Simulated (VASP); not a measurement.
A run of VASP 6.6.1 is set up as follows.

The input INCAR:

```
SYSTEM = B3Rh
PREC = Accurate
ENCUT = 500
EDIFF = 1E-6
ISMEAR = 0
SIGMA = 0.1
LREAL = .FALSE.
LASPH = .TRUE.
NELM = 120
ALGO = Normal
ISIF = 2
LWAVE = .FALSE.
LCHARG = .FALSE.
GGA = PE
NBANDS = 20
GGA_COMPAT = .FALSE.
```

The input KPOINTS:

```
regular mesh
0
G
  6 6 4
  0 0 0
```

File POSCAR:

```
B3Rh
1.0
    2.8649418900      0.0000000000      0.0000000000
   -1.4324709500      2.4811124600      0.0000000000
    0.0000000000      0.0000000000      5.4932140800
B Rh
3 1
Direct
    0.3333333300      0.6666666700      0.0000000000
    0.6666666700      0.3333333300      0.0000000000
    0.0000000000      0.0000000000      0.0000000000
    0.0000000000      0.0000000000      0.5000000000
```

Potentials or basis: VASP PAW PBE potentials, release 64 (B, Rh_pv).

Launch:

```sh
$ cat potpaw_PBE.64/B/POTCAR potpaw_PBE.64/Rh_pv/POTCAR > POTCAR
$ mpirun -np 1 vasp_std > vasp.out
```

**Question.** Predict the pressure.

**Answer.** 8.2 GPa.

**Question.** Predict the band gap on the k mesh.

**Answer.** Zero (bands 12 and 13 overlap by 2.40 eV).

Stress tensor (GPa, compression positive):
```
 21.79   0.00   0.00
  0.00  21.79   0.00
  0.00   0.00 -19.12
```

Caveat: the k points lie up to 0.42 Å⁻¹ apart, too coarse for converged energies and pressures of a metal.

Timing: the PBE single point behind this (4 atoms in its input) took 14 s of wall time on one MPI rank of Intel Xeon 8481C. The host was shared, so the time is rough.
